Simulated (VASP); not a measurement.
# Ga5O8 (a cell with a defect) in VASP: notebook

The runs below take Ga5O8 (a cell with a defect) through single point, with PBE.

Program: VASP 6.6.1. These are calculated values, not measurements. Logs are shortened: lines on timing, memory, paths and dates and some standing lists are left out, and cuts for length are marked.

## Step 1: The cell of the first run

The cell holds a defect, 39 atoms: a = 5.399 Å, b = 10.798 Å, c = 10.798 Å, α = 55.86°, β = 55.86°, γ = 55.86°.

## Step 2: Single point, PBE, collinear spin

The input, INCAR:

```
PREC = Accurate ; ENCUT = 520
EDIFF = 1E-6 ; ISMEAR = -1
SIGMA = 0.01 ; LREAL = Auto
LASPH = T ; NELM = 200
ALGO = Normal ; ISIF = 2
LWAVE = F ; LCHARG = F
ISPIN = 2 ; MAGMOM = 0 0 0 0 0 0 0 0 0 0 0 0 0 0 0 0 0.01 0 0.77 0.04 0.01 0.03 0 0.01 0 0.02 0.05 0 0 0 0 0.01 0.01 0 0 0 0 0.01 0.02
LORBIT = 11 ; NUPDOWN = 1.0
GGA = PE ; NELECT = 341.0
NBANDS = 198 ; GGA_COMPAT = F
```

The input, KPOINTS:

```
regular mesh
0
Gamma
  1 1 1
```

The input, POSCAR:

```
Ga5O8
1.0
    2.5289754500      1.4601046700      4.5413080100
   -5.0579508900      2.9202093400      9.0826160100
    0.0000000000     -5.8404185800      9.0826160400
Ga O
15 24
Direct
    0.7985222771      0.3893423004      0.4066099194
    0.1340092256      0.0711509561      0.0780346779
    0.3459142180      0.1757867137      0.1786907829
    0.8475196812      0.4274344520      0.9345663241
    0.6369926544      0.3312841151      0.8139580839
    0.1568220868      0.0633519808      0.5756883109
    0.3441178280      0.1760081421      0.6826169415
    0.8635418905      0.9408638685      0.4192779969
    0.6548003229      0.8189448714      0.3211796288
    0.1507433883      0.5735550604      0.0751642992
    0.3556532182      0.6665124536      0.1833166240
    0.8490506195      0.9287379958      0.9296904100
    0.6465696439      0.8221983263      0.8234760099
    0.1384841145      0.5753015380      0.5778416702
    0.3615766426      0.6749154997      0.6772836974
    0.7450982474      0.2156537695      0.0349674565
    0.4543787686      0.0220964484      0.3795039322
    0.0894944104      0.3725451685      0.2111412171
    0.1905400799      0.2822991396      0.4827306478
    0.9696784363      0.1259608829      0.2618899894
    0.5441513367      0.4949801661      0.1071001339
    0.7485732780      0.1937168755      0.5526908943
    0.4447909533      0.0224014435      0.8825330209
    0.0479361879      0.3707612990      0.7284531754
    0.2525087099      0.2862041091      0.9582232818
    0.9448783705      0.1310092203      0.7748230042
    0.5406225051      0.4819857084      0.6193555414
    0.7491897461      0.7168350492      0.0345473274
    0.4091089635      0.5342063582      0.3857626426
    0.0577625297      0.8680709076      0.2295244926
    0.2477250285      0.7926497514      0.4665000703
    0.9480223899      0.6378071714      0.2618765002
    0.5623136802      0.9780851179      0.1191228193
    0.7488517884      0.7162722350      0.5371871589
    0.4454683304      0.5231115384      0.8764855669
    0.0532355385      0.8688626018      0.7296275232
    0.2479787488      0.7965953516      0.9546958046
    0.9434216242      0.6314294457      0.7723743465
    0.5533468749      0.9773427559      0.6214987420
```

Potentials or basis: VASP PAW PBE potentials, release 64 (Ga_d, O).

On the command line:

```
> cat potpaw_PBE.64/Ga_d/POTCAR potpaw_PBE.64/O/POTCAR > POTCAR
> mpirun -np 1 vasp_gam > vasp.out
```

OUTCAR:

```text
PREC = Accurate
   ENCUT = 520
   EDIFF = 1E-6
   ISMEAR = -1
   LREAL = Auto
   LASPH = T
   NELM = 200
   ISIF = 2
   ISPIN = 2
   LORBIT = 11
   NUPDOWN = 1.0
   GGA = PE
   NELECT = 341.0

 ion  position               nearest neighbor table
   1  0.799  0.389  0.407-  18 1.83  29 1.83  22 1.86  19 2.15  27 2.38
   2  0.134  0.071  0.078-  16 1.91  23 1.96  20 1.96  30 1.97  33 2.14  25 2.20   3 2.83   8 2.85

   3  0.346  0.176  0.179-  18 1.88  16 1.94  20 1.96  17 2.02  33 2.06  25 2.20   2 2.83
   4  0.848  0.427  0.935-  21 1.86  25 1.90  38 2.03  35 2.11  24 2.14  16 2.16
   5  0.637  0.331  0.814-  25 1.90  27 1.94  26 1.95  35 2.05  24 2.07  16 2.24  15 2.88
   6  0.157  0.063  0.576-  22 1.91  17 1.92  36 1.96  39 2.03  19 2.06  26 2.13   7 2.85
   7  0.344  0.176  0.683-  22 1.87  24 1.93  23 2.00  26 2.02  39 2.08  19 2.20   6 2.85
   8  0.864  0.941  0.419-  20 1.90  31 1.92  39 1.96  17 2.07  30 2.09  34 2.28   2 2.85
   9  0.655  0.819  0.321-  32 1.88  31 1.92  33 2.00  30 2.07  17 2.12  34 2.17
  10  0.151  0.574  0.075-  18 1.91  21 1.95  28 1.96  35 1.98  32 2.00  37 2.21  11 2.76
  11  0.356  0.667  0.183-  29 1.91  21 1.95  28 1.97  30 1.99  32 2.01  37 2.28  10 2.76
  12  0.849  0.929  0.930-  37 1.88  33 1.90  26 2.01  23 2.06  36 2.10  28 2.14  13 2.85
  13  0.647  0.822  0.823-  37 1.88  38 1.92  39 2.00  36 2.07  23 2.10  28 2.14  12 2.85
  14  0.138  0.575  0.578-  29 1.88  34 1.90  24 2.01  27 2.02  38 2.03  31 2.21  15 2.82
  15  0.362  0.675  0.677-  34 1.90  35 1.95  36 1.96  27 2.05  38 2.10  31 2.15  14 2.82   5 2.88

  16  0.745  0.216  0.035-   2 1.91   3 1.94   4 2.16   5 2.24
  17  0.454  0.022  0.380-   6 1.92   3 2.02   8 2.07   9 2.12
  18  0.089  0.373  0.211-   1 1.83   3 1.88  10 1.91
  19  0.191  0.282  0.483-   6 2.06   1 2.15   7 2.20
  20  0.970  0.126  0.262-   8 1.90   2 1.96   3 1.96
  21  0.544  0.495  0.107-   4 1.86  11 1.95  10 1.95
  22  0.749  0.194  0.553-   1 1.86   7 1.87   6 1.91
  23  0.445  0.022  0.883-   2 1.96   7 2.00  12 2.06  13 2.10
  24  0.048  0.371  0.728-   7 1.93  14 2.01   5 2.07   4 2.14
  25  0.253  0.286  0.958-   4 1.90   5 1.90   3 2.20   2 2.20
  26  0.945  0.131  0.775-   5 1.95  12 2.01   7 2.02   6 2.13
  27  0.541  0.482  0.619-   5 1.94  14 2.02  15 2.05   1 2.38
  28  0.749  0.717  0.035-  10 1.96  11 1.97  13 2.14  12 2.14
  29  0.409  0.534  0.386-   1 1.83  14 1.88  11 1.91
  30  0.058  0.868  0.230-   2 1.97  11 1.99   9 2.07   8 2.09
  31  0.248  0.793  0.467-   8 1.92   9 1.92  15 2.15  14 2.21
  32  0.948  0.638  0.262-   9 1.88  10 2.00  11 2.01
  33  0.562  0.978  0.119-  12 1.90   9 2.00   3 2.06   2 2.14
  34  0.749  0.716  0.537-  15 1.90  14 1.90   9 2.17   8 2.28
  35  0.445  0.523  0.876-  15 1.95  10 1.98   5 2.05   4 2.11
  36  0.053  0.869  0.730-  15 1.96   6 1.96  13 2.07  12 2.10
  37  0.248  0.797  0.955-  12 1.88  13 1.88  10 2.21  11 2.28
  38  0.943  0.631  0.772-  13 1.92  14 2.03   4 2.03  15 2.10
  39  0.553  0.977  0.621-   8 1.96  13 2.00   6 2.03   7 2.08

  LATTYP: Found a base centered monoclinic cell.
 ALAT       =    14.7964817495
 B/A-ratio  =     0.6836693984
 C/A-ratio  =     0.3648959286
 COS(beta)  =    -0.0893299994

  Lattice vectors:

 A1 = (   7.5869263400,  -1.4601046700,  -4.5413080000)
 A2 = (   2.5289754500,   7.3005232500,  -4.5413080300)
 A3 = (   2.5289754500,   1.4601046700,   4.5413080100)

Analysis of symmetry for initial positions (statically):
=====================================================================
 Subroutine PRICEL returns:
 Original cell was already a primitive cell.

 Routine SETGRP: Setting up the symmetry group for a
 base centered monoclinic supercell.

 Subroutine GETGRP returns: Found  1 space group operations
 (whereof  1 operations were pure point group operations)
 out of a pool of  4 trial point group operations.

The static configuration has the point symmetry C_1 .

Analysis of symmetry for dynamics (positions and initial velocities):
=====================================================================
 Subroutine PRICEL returns:
 Original cell was already a primitive cell.

 Routine SETGRP: Setting up the symmetry group for a
 base centered monoclinic supercell.

 Subroutine GETGRP returns: Found  1 space group operations
 (whereof  1 operations were pure point group operations)
 out of a pool of  4 trial point group operations.

The dynamic configuration has the point symmetry C_1 .

Analysis of structural, dynamic, and magnetic symmetry:
[... 142 lines left out ...]
  0.000000  0.000000  0.000000      1.000000
   k-points           NKPTS =      1   k-points in BZ     NKDIM =      1   number of bands    NBANDS=    198
   number of dos      NEDOS =    301   number of ions     NIONS =     39
   total plane-waves  NPLWV = 256000
   dimension x,y,z NGX =    40 NGY =   80 NGZ =   80
   dimension x,y,z NGXF=    80 NGYF=  160 NGZF=  160
   ions per type =              15  24
   NGX,Y,Z   is equivalent  to a cutoff of  12.32, 12.32, 12.32 a.u.
   NGXF,Y,Z  is equivalent  to a cutoff of  24.63, 24.63, 24.63 a.u.
 SYSTEM =  unknown system
   PREC   = accura    normal or accurate (medium, high low for compatibility)
   ISTART =      0    job   : 0-new  1-cont  2-samecut
   ICHARG =      2    charge: 1-file 2-atom 10-const
   ISPIN  =      2    spin polarized calculation?
   LNONCOLLINEAR =      F non collinear calculations
   LSORBIT =      F    spin-orbit coupling
   LASPH  =      T    aspherical Exc in radial PAW
   ENCUT  =  520.0 eV  38.22 Ry    6.18 a.u.  10.04 20.08 20.08*2*pi/ulx,y,z
   NELM   =    200;   NELMIN=  2; NELMDL= -5     # of ELM steps
   EDIFF  = 0.1E-05   stopping-criterion for ELM
   LREAL  =      T    real-space projection
   EDIFFG = 0.1E-04   stopping-criterion for IOM
   NSW    =      0    number of steps for IOM
   IBRION =     -1    ionic relax: 0-MD 1-quasi-New 2-CG
   NFREE  =      0    steps in history (QN), initial steepest desc. (CG)
   ISIF   =      2    stress and relaxation
   ISYM   =      2    0-nonsym 1-usesym 2-fastsym
   POTIM  = 0.5000    time-step for ionic-motion
   TEBEG  =    0.0;   TEEND  =   0.0 temperature during run
   PSTRESS=    0.0 pullay stress
   NELECT =     341.0000    total number of electrons
   NUPDOWN=       1.0000    fix difference up-down
   EMIN   =  10.00;   EMAX   =-10.00  energy-range for DOS
   EFERMI =   0.00;   METHOD = LEGACY
   ISMEAR =    -1;   SIGMA  =   0.01  broadening in eV -4-tet -1-fermi 0-gaus
   EFERMI_NEDOS =   21; number of points for ismear=-14 and -15
   IALGO  =     38    algorithm
   IMIX   =      4    mixing-type and parameters
     AMIX     =   0.40;   BMIX     =  1.00
     AMIX_MAG =   1.60;   BMIX_MAG =  1.00
  volume/ion in A,a.u.               =      10.32        69.64
  Fermi-wavevector in a.u.,A,eV,Ry     =   1.549123  2.927419 32.651036  2.399783
  Thomas-Fermi vector in A             =   2.653975
   LORBIT       =     11    0 simple, 1 ext, 2 COOP (PROOUT), +10 PAW based schemes
   GGA     = PE    functional components
   LHFCALC =     F    Hartree Fock is set to
   AEXX    =    0.0000 exact exchange contribution
   IVDW    =     0    specifies the selected vdW correction
   LEPSILON=     F    determine dielectric tensor
   LRPA    =     F    only Hartree local field effects (RPA)
 spin polarized calculation
  energy-cutoff  :      520.00
  volume of cell :      402.46
 maximum number of plane-waves:      5405
   NGX = 21   NGY = 41   NGZ = 41

 number of electron     341.0000013 magnetization       0.9999996

 Free energy of the ion-electron system (eV)
  ---------------------------------------------------
  ext. energy  EPLUGINS =         0.00000000
  ---------------------------------------------------
  free energy    TOTEN  =      -215.23385325 eV

  energy without entropy =     -215.23385323  energy(sigma->0) =     -215.23385324

 E-fermi :   4.2227     XC(G=0): -11.7470

 val. band max:        4.0535856012   @ k =   0.0000   0.0000   0.0000
 cond. band min:       4.3917623791   @ k =   0.0000   0.0000   0.0000
 fundamental gap:      0.3381767779
 Fermi energy:         4.3170607536

 spin component 1

 k-point     1 :       0.0000    0.0000    0.0000
  band No.  band energies     occupation
      1     -15.1315      1.00000
      2     -14.4076      1.00000
      3     -14.2149      1.00000
      4     -14.1688      1.00000
      5     -14.1473      1.00000
      6     -14.0056      1.00000
[... 174 lines left out ...]
    181      10.3925      0.00000
    182      10.5270      0.00000
 Fermi energy:         4.2226703297

 spin component 2

 k-point     1 :       0.0000    0.0000    0.0000
  band No.  band energies     occupation
      1     -15.0903      1.00000
      2     -14.3463      1.00000
      3     -14.1894      1.00000
      4     -14.1443      1.00000
      5     -14.1338      1.00000
      6     -13.9758      1.00000
[... 174 lines left out ...]
    181      10.3993      0.00000
    182      10.5371      0.00000
 [bands above 182 left out]

------------------------ aborting loop because EDIFF is reached ----------------------------------------

  FORCE on cell =-STRESS in cart. coord.  units (eV):
  Direction    XX          YY          ZZ          XY          YZ          ZX
  --------------------------------------------------------------------------------------
  -------------------------------------------------------------------------------------
  Total       27.1395868     34.6759403     26.7672872     -6.2851406     -1.1822010     -2.5621194
  in kB      108.0420996    138.0441575    106.5599831    -25.0210068     -4.7063163    -10.1997412
  external PRESSURE =     117.5487467 kB  Pullay stress =       0.0000000 kB

 VOLUME and BASIS-vectors are now :
 -----------------------------------------------------------------------------
  energy-cutoff  :      520.00
  volume of cell :      402.46
      direct lattice vectors                 reciprocal lattice vectors
     2.528975450  1.460104670  4.541308010     0.197708523  0.114147069  0.073400291
    -5.057950890  2.920209340  9.082616010    -0.098854261  0.057073535  0.036700146
     0.000000000 -5.840418580  9.082616040    -0.000000000 -0.114147069  0.036700146

 POSITION                                       TOTAL-FORCE (eV/Angst)
 -----------------------------------------------------------------------------------
      0.05017     -0.07189     10.85566         0.030365     -0.002184      1.722157
     -0.02097     -0.05231      1.96357         0.046118     -0.013453     -0.068309
     -0.01431     -0.02522      4.79049        -0.120061     -0.022981      0.034081
     -0.01859     -2.97259     16.21938         0.033975      0.003128     -0.007270
     -0.06468     -2.85636     13.29458         0.031570     -0.034373      0.005434
      0.07617     -2.94828      6.51634        -0.024717     -0.023161     -0.133877
[... 31 lines left out ...]
     -0.80785     -1.28959     17.03458         0.036074      0.020868     -0.008506
     -3.54395      0.03218     17.03458        -0.073484      0.029692     -0.029868
 -----------------------------------------------------------------------------------
    total drift:                                0.011827      0.004056      0.021463

  FREE ENERGIE OF THE ION-ELECTRON SYSTEM (eV)
  ---------------------------------------------------
  free  energy   TOTEN  =      -215.2338532453 eV

  energy  without entropy=     -215.2338532290  energy(sigma->0) =     -215.23385324

 total charge

# of ion       s       p       d       tot
------------------------------------------
    1        0.710   0.781  10.251  11.742
    2        0.685   0.738  10.244  11.667
    3        0.668   0.733  10.252  11.653
    4        0.679   0.724  10.236  11.639
    5        0.677   0.729  10.242  11.648
    6        0.680   0.753  10.262  11.694
[... 31 lines left out ...]
   38        1.556   3.517   0.000   5.073
   39        1.554   3.515   0.000   5.069
--------------------------------------------------
tot         47.495  95.327 153.731 296.553

 magnetization (x)

# of ion       s       p       d       tot
------------------------------------------
    1       -0.003  -0.005  -0.000  -0.008
    2       -0.000  -0.000   0.001  -0.000
    3       -0.001  -0.000   0.000  -0.001
    4       -0.001  -0.001   0.001  -0.001
    5       -0.001  -0.001   0.000  -0.002
    6       -0.003  -0.004   0.000  -0.008
[... 31 lines left out ...]
   38       -0.000   0.006   0.000   0.006
   39       -0.000   0.002   0.000   0.001
--------------------------------------------------
tot         -0.005   0.823   0.008   0.825
```

It took 13 min on 1 thread of Oxide Virtual Turin-like, shared host; peak memory 0.72 GiB.

What came out:

* Free energy: -215.2339 eV
* Largest force: 1.722 eV/Å
* Net moment: 1.00 μB per cell
* Site moments: Ga -0.01, -0.00, +0.00 (each value once); O +0.00, +0.03, +0.57, +0.02, +0.04, +0.01, +0.07, -0.00 (each value once) μB
* Valence electrons inside the program's atomic spheres: Ga 11.74, 11.67, 11.65, 11.64, 11.69, 11.63, 11.70, 11.66, 11.68 (each value once); O 5.07, 5.06, 5.11, 4.88, 5.08, 5.04, 5.09 (each value once)

Forces on the atoms (eV/Å):
```
Ga   0.030 -0.002  1.722
Ga   0.046 -0.013 -0.068
Ga  -0.120 -0.023  0.034
Ga   0.034  0.003 -0.007
Ga   0.032 -0.034  0.005
Ga  -0.025 -0.023 -0.134
Ga   0.046  0.136  0.020
Ga  -0.012  0.007  0.032
Ga  -0.018  0.061 -0.004
Ga   0.014  0.062 -0.127
Ga   0.167 -0.138  0.052
Ga  -0.002 -0.003  0.003
Ga  -0.004 -0.027 -0.018
Ga  -0.048  0.003 -0.129
Ga  -0.041  0.017 -0.051
O    0.006  0.015 -0.015
O    0.029  0.009 -0.048
O   -0.099 -0.069 -0.037
O   -0.541 -0.107 -0.364
O    0.023  0.069 -0.084
O   -0.010  0.020 -0.067
O   -0.008  0.062 -0.159
O    0.023  0.005  0.005
O    0.024  0.012 -0.005
O   -0.024  0.003 -0.028
O    0.015  0.077  0.017
O    0.137  0.095 -0.143
O    0.011  0.006 -0.017
O    0.196 -0.099  0.004
O    0.093 -0.017 -0.085
O    0.037  0.004  0.020
O    0.056 -0.148 -0.095
O    0.030  0.021 -0.001
O   -0.038 -0.021 -0.049
O   -0.011  0.055 -0.046
O   -0.010 -0.043 -0.050
O   -0.002 -0.024 -0.045
O    0.036  0.021 -0.009
O   -0.073  0.030 -0.030
```

Caveat: the k points lie up to 1.17 Å⁻¹ apart, too coarse for converged energies, forces and pressures; the cell carries a net charge on a neutralising background, which shifts energy and pressure; the cell is charged against a uniform background, so pressure and absolute levels hang on convention; the total moment is fixed, so each spin has its own Fermi level and the state may be an excited one.

[end of part 1 of 2]
